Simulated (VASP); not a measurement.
A run of VASP 6.6.1 is set up as follows.

The input INCAR:

```
PREC     = Accurate       # precision mode
ENCUT    = 520            # plane-wave cutoff, eV
EDIFF    = 1E-7           # SCF threshold, eV
ISMEAR   = 1              # smearing method
SIGMA    = 0.001          # smearing width, eV
LREAL    = F              # projectors in reciprocal space
LASPH    = T              # aspherical terms in the spheres
NELM     = 80             # most SCF steps
ALGO     = Normal         # electronic algorithm
ISIF     = 2              # what is computed and relaxed
LWAVE    = F              # write WAVECAR
LCHARG   = F              # write CHGCAR
GGA      = PE             # functional
NBANDS   = 16             # bands
```

The input KPOINTS:

```
regular mesh
0
Gamma
  6 6 6
```

POSCAR

```
CuI
1.0
    0.0000000000      3.0120429050      3.0120429050
    3.0120429050      0.0000000000      3.0120429050
    3.0120429050      3.0120429050      0.0000000000
Cu I
1 1
Direct
    0.2500000000      0.2500000000      0.2500000000
    0.0000000000      0.0000000000      0.0000000000
```

Potentials or basis: VASP PAW PBE potentials, release 64 (Cu, I).

Launch:

```console
$ cat potpaw_PBE.64/Cu/POTCAR potpaw_PBE.64/I/POTCAR > POTCAR
$ mpirun -np 1 vasp_std > vasp.out
```

Question: Estimate the pressure.

Answer: 1.2 GPa.

Question: Estimate the band gap on the k mesh.

Answer: 1.19 eV.

Caveat: spin-orbit coupling is left out, which moves the levels of the heavy elements. As with any semilocal functional, this PBE gap is likely too small.

The PBE single point behind this (2 atoms in its input) took 18 s on one MPI rank of Intel Xeon Platinum 8259CL (Skylake/Cascade Lake). The host was shared, so the time is rough.
